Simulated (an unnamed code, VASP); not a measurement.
## Two plane-wave programs on HfB

```
Hf B
1.0
     0.00000    2.41688    2.41688
     2.50147    0.00000    2.41688
     2.50147    2.41688    0.00000
Hf B
1 1
Direct
  0.49852 0.50148 0.50148
  0.02441 0.97559 0.97559
```

Change from the starting cell: mode 4 frozen in at -0.118 Å, normal strain along x +0.0350.

Alike in both runs: task single point; functional PBE; k mesh 16 × 16 × 16; occupations gaussian, width 0.15 eV; no spin polarisation.

```csv
,VASP,unnamed code
version,VASP 6.6.1,unnamed code
potentials or method,"VASP PAW PBE potentials, release 64 (Hf_pv, B)","scalar-relativistic, plane waves, PAW"
plane-wave cutoff (eV),520,520
valence electrons in the cell,13,29
```

```csv
,VASP,unnamed code,unnamed code less VASP
gap on the k mesh at the Fermi level (eV),none,none,-
pressure (GPa),-4.5,-4.4,+0.08
"traceless stress, the component that is largest in VASP (GPa)",-4.62,-4.58,+0.039
rms of the force components (eV/Å),0.423,0.425,+0.0022
```

Atom by atom the forces differ by 0.002 eV/Å (rms over components). A gap of «none» marks a metal or a gap that the smearing closes. VASP's potentials hold 13 valence electrons a cell and the unnamed code's 29, so a difference there can come from the potentials and not from the codes.

Spin-orbit coupling is off throughout.

Cost of the runs:

- unnamed code: 24 s of wall time on 1 thread of an Arm Neoverse V1, started by `dft run input.yaml --threads 1 --pin off --max-ram 2048MiB --backend cpu --events-out ev --progress --plain --runs-dir out`.

Each time is that of a single run on a shared host, so it is rough. A time includes anything else that the run computed. The unnamed code was a development build. These times show the scale of the cost.
